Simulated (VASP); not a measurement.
Crystal: Ba3Sr5O8.

```
O Sr Ba
1.0
    10.52489    0.00000    0.00000
     0.00000   10.52489    0.00000
     0.00000    0.00000   10.52489
O Sr Ba
32 20 12
Direct
  0.24851 0.99847 0.00190
  0.24964 0.00171 0.50216
  0.24583 0.50086 0.99841
  0.25170 0.50198 0.50145
  0.75313 0.00341 0.00129
  0.75141 0.00064 0.49916
  0.74880 0.50039 0.00073
  0.75346 0.50135 0.49994
  0.99517 0.25266 0.99872
  0.00263 0.25072 0.49997
  0.99592 0.74912 0.99825
  0.00284 0.74816 0.50030
  0.49691 0.24990 0.00052
  0.49917 0.24924 0.50177
  0.50033 0.75154 0.00046
  0.49849 0.74932 0.49992
  0.99994 0.00174 0.24886
  0.00198 0.00198 0.74945
  0.99895 0.50216 0.24992
  0.99905 0.50093 0.75256
  0.49946 0.99866 0.24717
  0.49872 0.00054 0.74762
  0.49811 0.50032 0.24879
  0.49893 0.50274 0.75054
  0.25060 0.25153 0.24733
  0.25231 0.24921 0.74897
  0.25242 0.75286 0.24909
  0.24821 0.74676 0.75091
  0.74642 0.25079 0.25035
  0.74953 0.25173 0.75072
  0.74736 0.75034 0.25419
  0.74839 0.75107 0.74938
  0.00089 0.00034 0.99989
  0.99925 0.99641 0.49829
  0.99687 0.50097 0.00032
  0.50016 0.99550 0.99906
  0.50030 0.99962 0.50005
  0.49818 0.49854 0.49967
  0.24873 0.25087 0.50049
  0.25068 0.74720 0.99937
  0.74851 0.24825 0.99733
  0.75333 0.75193 0.49745
  0.25073 0.50007 0.75291
  0.74860 0.99765 0.24924
  0.75020 0.00124 0.74977
  0.75014 0.49682 0.25089
  0.75152 0.49865 0.74903
  0.00162 0.24758 0.75063
  0.99859 0.74893 0.75050
  0.49720 0.24764 0.74677
  0.49845 0.74957 0.24974
  0.50042 0.74876 0.75016
  0.00112 0.50132 0.50053
  0.50412 0.50052 0.00120
  0.25004 0.24923 0.99569
  0.24691 0.75020 0.49575
  0.74770 0.24932 0.49666
  0.75034 0.75136 0.99764
  0.25136 0.00095 0.25198
  0.24823 0.99581 0.74696
  0.24607 0.49774 0.25108
  0.00362 0.24955 0.25124
  0.00008 0.74955 0.25015
  0.49774 0.24693 0.25029
```

| Item | Value |
| --- | --- |
| Program | VASP 6.6.1 |
| Task | relaxation of volume and atoms at fixed shape |
| Functional | PBEsol |
| Potentials or basis | VASP PAW PBE potentials, release 64 (O, Sr_sv, Ba_sv) |
| Cutoff | 700 eV |
| k mesh | 1 × 1 × 1, shifted |
| Occupations | fermi-dirac, width 0.05 eV |
| Spin | no spin polarisation |

At the start: pressure 2.1 GPa; volume 18.22 Å³/atom.

Q: Where does the relaxation end?

A: Over 13 steps the energy falls by 26.7 meV/atom and the volume is 18.51 Å³/atom (+1.6 %); space group P1 (No. 1, to 0.1 Å) before and after.

The path:
```tsv
step	energy change (eV)	largest force (eV/Å)	pressure (GPa)	volume (Å³)
1	0.0000	1.3639	2.14	1165.88
2	-0.9979	0.6390	-1.33	1207.42
3	-1.0209	0.5456	-1.85	1214.65
4	-1.5027	0.2987	-0.47	1191.66
5	-1.5657	0.2879	0.33	1179.80
6	-1.6389	0.1907	0.09	1182.92
7	-1.6739	0.1795	-0.18	1186.77
8	-1.6952	0.0969	0.16	1182.40
9	-1.6964	0.0731	0.28	1180.92
10	-1.7046	0.0640	-0.11	1186.40
11	-1.7049	0.0629	-0.05	1185.55
12	-1.7085	0.0449	-0.03	1185.22
13	-1.7100	0.0292	0.00	1184.82
```

Final structure:
```
O Sr Ba
1.0
    10.58159    0.00000    0.00000
     0.00000   10.58159    0.00000
     0.00000    0.00000   10.58159
O Sr Ba
32 20 12
Direct
  0.24712 0.99407 0.99867
  0.25204 0.00557 0.50071
  0.24128 0.50533 0.99169
  0.25749 0.49427 0.50827
  0.75028 0.00491 0.99842
  0.74868 0.99480 0.50052
  0.75488 0.49407 0.99710
  0.74385 0.50600 0.50211
  0.99370 0.24592 0.98899
  0.00591 0.24101 0.51190
  0.00492 0.75432 0.98996
  0.99392 0.75919 0.51061
  0.50497 0.23976 0.98858
  0.49519 0.24550 0.50942
  0.49443 0.75771 0.99412
  0.50532 0.75377 0.50414
  0.98679 0.99898 0.24812
  0.98969 0.99962 0.75086
  0.98739 0.50133 0.24116
  0.99477 0.50077 0.75499
  0.50996 0.99205 0.25071
  0.50950 0.99779 0.74822
  0.50905 0.50858 0.25810
  0.50417 0.50172 0.74450
  0.25096 0.25200 0.25756
  0.25063 0.25821 0.74527
  0.26046 0.74869 0.24232
  0.25150 0.74148 0.75414
  0.74836 0.25148 0.24233
  0.74920 0.25204 0.75419
  0.74280 0.74968 0.25614
  0.74789 0.74832 0.74485
  0.99502 0.99989 0.99495
  0.99494 0.99965 0.50493
  0.99666 0.49980 0.99432
  0.50425 0.99813 0.99653
  0.50422 0.99778 0.50268
  0.50211 0.50193 0.50400
  0.25193 0.24930 0.50563
  0.24981 0.75021 0.99537
  0.75063 0.24832 0.99590
  0.74706 0.75143 0.50231
  0.25032 0.50018 0.74980
  0.74812 0.99776 0.24971
  0.74920 0.99945 0.74972
  0.74786 0.50196 0.24995
  0.74902 0.50009 0.74980
  0.99674 0.24940 0.75104
  0.99662 0.75013 0.75105
  0.50228 0.24919 0.74834
  0.50321 0.75183 0.25211
  0.50261 0.74998 0.74818
  0.99836 0.49986 0.50421
  0.50088 0.50117 0.99704
  0.24807 0.24937 0.99540
  0.25237 0.75004 0.50262
  0.74855 0.24895 0.50201
  0.74946 0.75079 0.99852
  0.25118 0.99847 0.24953
  0.24990 0.99924 0.74952
  0.25107 0.50121 0.24987
  0.99716 0.24842 0.24808
  0.99743 0.75132 0.24843
  0.50186 0.24764 0.25130
```

Caveat: the PAW data sets were made with another functional, which shifts forces and pressure a little.

Cost: the PBEsol cell relaxation behind this (64 atoms in its input) needed 2.4 h (wall time) on 4 MPI ranks of Intel Xeon Platinum 8488C (Sapphire Rapids). The command was `mpirun -np 4 vasp_std > vasp.out`. The host was shared, so the time is rough.
